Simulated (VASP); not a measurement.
Input of a VASP 6.6.1 run:

Contents of INCAR:

```
SYSTEM = B16CN16O
ALGO = Normal
EDIFF = 1E-6
ENCUT = 520
GGA = PE
GGA_COMPAT = .FALSE.
ISIF = 2
ISMEAR = -1
IVDW = 12
LASPH = .TRUE.
LCHARG = .FALSE.
LREAL = Auto
LWAVE = .FALSE.
NBANDS = 92
NELM = 120
NELMDL = -8
PREC = Accurate
SIGMA = 0.05
```

Contents of KPOINTS:

```
k-points
0
G
  1 1 1
  0 0 0
```

The input POSCAR:

```
B16CN16O
1.0
   10.0400000000      0.0000000000      0.0000000000
   -5.0200000000      8.6948950000      0.0000000000
    0.0000000000      0.0000000000     13.0000000000
B N C O
16 16 1 1
Direct
    0.0021192322      0.0043217313      0.0741952308
    0.0008619276      0.2513547317      0.0745483077
   -0.0006446171      0.4951814829      0.0773832308
    0.0063331402      0.7618836110      0.0813252308
    0.2520158932      0.0055268062      0.0753122308
    0.2514414901      0.2535706297      0.0727730000
    0.2513536928      0.5004398558      0.0695786923
    0.2499184155      0.7538822493      0.0989218462
    0.5008717358      0.0024737504      0.0767995385
    0.5007684436      0.2532801144      0.0803330000
    0.5003529091      0.5036747425      0.0790935385
    0.5012706904      0.7551748468      0.0746513077
    0.7509939371      0.0031099858      0.0728006923
    0.7495309278      0.2513528916      0.0817177692
    0.7446705800      0.5005975345      0.0950360000
    0.7512633139      0.7540610899      0.0781901538
    0.1683075990      0.0881556362      0.0716510000
    0.1673010704      0.3355674795      0.0706235385
    0.1637454958      0.5843666887      0.0536187692
    0.1680206246      0.8411478229      0.0789690000
    0.4186995348      0.0880203844      0.0765010000
    0.4183018372      0.3375676187      0.0765553846
    0.4171668220      0.5866551580      0.0721023846
    0.4204950695      0.8384981072      0.0793294615
    0.6680633921      0.0865634375      0.0744180000
    0.6677855898      0.3365608210      0.0873535385
    0.6674622002      0.5869608546      0.0846834615
    0.6683567389      0.8364702506      0.0716510000
    0.9178523315      0.0859188064      0.0735491538
    0.9155563787      0.3326543909      0.0806652308
    0.9209895794      0.5884319477      0.0940742308
    0.9176938478      0.8373082136      0.0780141538
    0.1797674950      0.6183162649      0.1752156923
   -0.0528758682      0.5759086222      0.2006730769
```

Potentials or basis: VASP PAW PBE potentials, release 64 (B, N, C, O).

Run with:

```console
$ cat potpaw_PBE.64/B/POTCAR potpaw_PBE.64/N/POTCAR potpaw_PBE.64/C/POTCAR potpaw_PBE.64/O/POTCAR > POTCAR
$ mpirun -np 1 vasp_gam > vasp.out
```

Task: What does it give for the band gap on the k mesh?

Result: 1.35 eV.

Task: Estimate the dispersion energy per atom.

Result: -0.080 eV.

Task: Predict the largest force.

Result: 2.559 eV/Å.

Forces on the atoms (eV/Å):
```
B   -0.101  0.004 -0.063
B   -0.152  0.049  0.004
B   -0.121 -0.097 -0.001
B   -0.138  0.223 -0.112
B    0.079  0.051 -0.038
B   -0.001  0.063 -0.051
B   -0.139 -0.069  0.154
B   -0.034  0.828 -1.159
B    0.056  0.042 -0.028
B   -0.020 -0.050 -0.005
B   -0.101 -0.068 -0.186
B   -0.034  0.042 -0.038
B    0.105  0.030  0.049
B    0.212 -0.043 -0.015
B    0.190 -0.011 -1.209
B    0.017  0.126 -0.027
N    0.005 -0.105  0.081
N    0.043 -0.042 -0.036
N   -0.048  0.350 -0.009
N   -0.021 -0.270  0.121
N   -0.044 -0.013  0.102
N   -0.006 -0.038  0.137
N    0.043  0.026  0.083
N   -0.130 -0.130  0.264
N   -0.153 -0.031  0.042
N   -0.221  0.157  0.162
N    0.063 -0.130  0.339
N   -0.080 -0.036  0.074
N   -0.072 -0.036  0.020
N    0.137 -0.243 -0.481
N   -1.356 -0.263 -1.572
N   -0.102  0.102 -0.137
C    0.245 -0.882  1.857
O    1.876  0.463  1.678
```

Caveat: the k points lie up to 0.72 Å⁻¹ apart; there is no dipole correction, which matters where the two faces differ.

Time and hardware: the PBE+D3(BJ) single point behind this (34 atoms in its input) took 5.8 min (wall time) on one MPI rank of Intel Xeon Platinum 8375C (Ice Lake). The host was shared with other jobs, which can slow a run.
